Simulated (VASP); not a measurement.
A run of VASP 6.6.1 is set up as follows.

File INCAR:

```
SYSTEM = CdTe
ALGO = Normal ; EDIFF = 1E-6
ENCUT = 500 ; GGA = PE
GGA_COMPAT = .False. ; ISIF = 2
ISMEAR = 0 ; LASPH = .True.
LCHARG = .True. ; LELF = .True.
LREAL = .False. ; LVHAR = .True.
LWAVE = .False. ; NBANDS = 16
NELM = 120 ; PREC = Accurate
SIGMA = 0.05
```

Contents of KPOINTS:

```
k-points
0
Gamma
  10 10 10
  0 0 0
```

POSCAR

```
CdTe
1.0
    0.0000000000      3.2050000000      3.2050000000
    3.2050000000      0.0000000000      3.2050000000
    3.2050000000      3.2050000000      0.0000000000
Cd Te
1 1
Direct
    0.0000000000      0.0000000000      0.0000000000
    0.2500000000      0.2500000000      0.2500000000
```

Potentials or basis: VASP PAW PBE potentials, release 64 (Cd, Te).

Run with:

```bash
$ cat potpaw_PBE.64/Cd/POTCAR potpaw_PBE.64/Te/POTCAR > POTCAR
$ mpirun -np 1 vasp_std > vasp.out
```

(1) Estimate the pressure.

(2) Estimate the band gap on the k mesh.

Answers

(1) 4.4 GPa.

(2) 0.87 eV.

Caveat: the cell stands under pressure; spin-orbit coupling is left out, which moves the levels of the heavy elements.

The PBE single point behind this (2 atoms in its input) took 27 s of wall time on one MPI rank of Intel Xeon Platinum 8375C (Ice Lake). The host was shared with other jobs.
